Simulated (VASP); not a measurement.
Input of a VASP 6.6.1 run:

The input INCAR:

```
ALGO = Normal
EDIFF = 1E-7
ENCUT = 520
GGA = CA
ISIF = 2
ISMEAR = -1
ISPIN = 2
LASPH = T
LCHARG = T
LELF = T
LMAXMIX = 4
LORBIT = 11
LREAL = F
LVHAR = T
LWAVE = F
MAGMOM = 1 1
NBANDS = 22
NELM = 150
PREC = Accurate
SIGMA = 0.05
```

File KPOINTS:

```
k-points
0
Gamma
  18 18 11
```

POSCAR

```
Sc
1.0
    3.2280843683      0.0000000000      0.0000000000
   -1.6140421842      2.7956030685      0.0000000000
    0.0000000000      0.0000000000      4.9887837251
Sc
2
Direct
    0.3333333333      0.6666666667      0.2500000000
    0.6666666667      0.3333333333      0.7500000000
```

Potentials or basis: VASP PAW LDA potentials, release 64 (Sc_sv).

The run is started by

```bash
$ cat potpaw_LDA.64/Sc_sv/POTCAR > POTCAR
$ mpirun -np 1 vasp_std > vasp.out
```

**Question.** Predict the band gap on the k mesh.

**Answer.** Zero (filled and empty bands overlap).

**Question.** What does it give for the pressure?

**Answer.** 0.1 GPa.

Stress tensor (GPa, compression positive):
```
0.18 0.00 0.00
0.00 0.18 0.00
0.00 0.00 0.09
```

The LDA single point behind this (2 atoms in its input) needed 3.4 min (wall time) on one MPI rank of Intel Xeon 8481C. The host was shared, so the time is rough.
